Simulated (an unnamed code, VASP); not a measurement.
## Two plane-wave programs on AlSe4

INCAR

```
SYSTEM = AlSe4
ALGO     = Normal         ! electronic algorithm
EDIFF    = 1E-7           ! SCF threshold, eV
EDIFFG   = -0.01          ! ionic threshold
ENCUT    = 600            ! plane-wave cutoff, eV
GGA      = PE             ! functional
IBRION   = 2              ! ionic algorithm
ISIF     = 3              ! what is computed and relaxed
ISMEAR   = 0              ! smearing method
LASPH    = .TRUE.         ! aspherical terms in the spheres
LCHARG   = .FALSE.        ! write CHGCAR
LREAL    = .FALSE.        ! projectors in reciprocal space
LWAVE    = .FALSE.        ! write WAVECAR
NELM     = 60             ! most SCF steps
NSW      = 100            ! ionic steps
PREC     = Accurate       ! precision mode
SIGMA    = 0.1            ! smearing width, eV
```

The input KPOINTS:

```
k-points
0
G
  10 10 10
  0 0 0
```

File POSCAR:

```
AlSe4
1.0
   -2.8017158336      2.8017158336      3.8629754658
    2.8017158336     -2.8017158336      3.8629754658
    2.8017158336      2.8017158336     -3.8629754658
Al Se
1 4
Direct
    0.0000000000      0.0000000000      0.0000000000
    0.5000000000      0.5000000000      0.5000000000
    0.0000000000      0.0000000000      0.5000000000
    0.0000000000      0.5000000000      0.0000000000
    0.5000000000      0.0000000000      0.0000000000
```

Input for the unnamed code:

```yaml
crystal:
  lattice:
    - [-2.8017158336, 2.8017158336, 3.8629754658]
    - [2.8017158336, -2.8017158336, 3.8629754658]
    - [2.8017158336, 2.8017158336, -3.8629754658]
  atoms:
    - { symbol: Al, position: [0.0, 0.0, 0.0] }
    - { symbol: Se, position: [0.5, 0.5, 0.5] }
    - { symbol: Se, position: [0.0, 0.0, 0.5] }
    - { symbol: Se, position: [0.0, 0.5, 0.0] }
    - { symbol: Se, position: [0.5, 0.0, 0.0] }
basis:
  ecutwfc: 420
kpoints:
  mp_grid: { grid: [10, 10, 10] }
hamiltonian:
  xc: pbe
scf:
  occupations: { method: gaussian, width: 0.1 }
output:
  forces: true
  stress: true
  eigenvalues: true
relax:
  adjacent_minimum: "off"
  f_tol: 0.01
  max_steps: 80
  cell: { stress_tol: 0.05 }
```

Alike in both runs: task relaxation of cell and atoms; functional PBE; k mesh 10 × 10 × 10; occupations gaussian, width 0.1 eV; no spin polarisation.

|  | VASP | unnamed code |
| --- | --- | --- |
| version | VASP 6.6.1 | unnamed code |
| potentials or method | VASP PAW PBE potentials, release 64 (Al, Se) | scalar-relativistic, plane waves, PAW |
| plane-wave cutoff (eV) | 600 | 420 |
| valence electrons in the cell | 27 | 67 |

VASP gave:

```
gap on the k mesh at the Fermi level, each at its own relaxed structure (eV)  : none
relaxed volume (Å³/atom)                                                      : 24.08
relaxed length of the cell vector where the two differ most in proportion (Å) : 5.501
```

Estimate the unnamed code's values.

gap on the k mesh at the Fermi level, each at its own relaxed structure (eV): none; relaxed volume (Å³/atom): 24.07; relaxed length of the cell vector where the two differ most in proportion (Å): 5.500.

A gap of «none» marks a metal or a gap that the smearing closes. VASP's potentials hold 27 valence electrons a cell and the unnamed code's 67, so a difference there can come from the potentials and not from the codes.

Run times:

- unnamed code: 268 s of wall time on 1 thread of an Intel Xeon at 2.5 GHz (Skylake/Cascade Lake), started by `dft run input.yaml --threads 1 --pin off --max-ram 2560MiB --backend cpu --events-out ev --progress --plain --runs-dir out`.

Each time is that of a single run on a shared host, so it is rough. The unnamed code's time covers its whole relaxation, of 5 steps. The unnamed code was a development build.
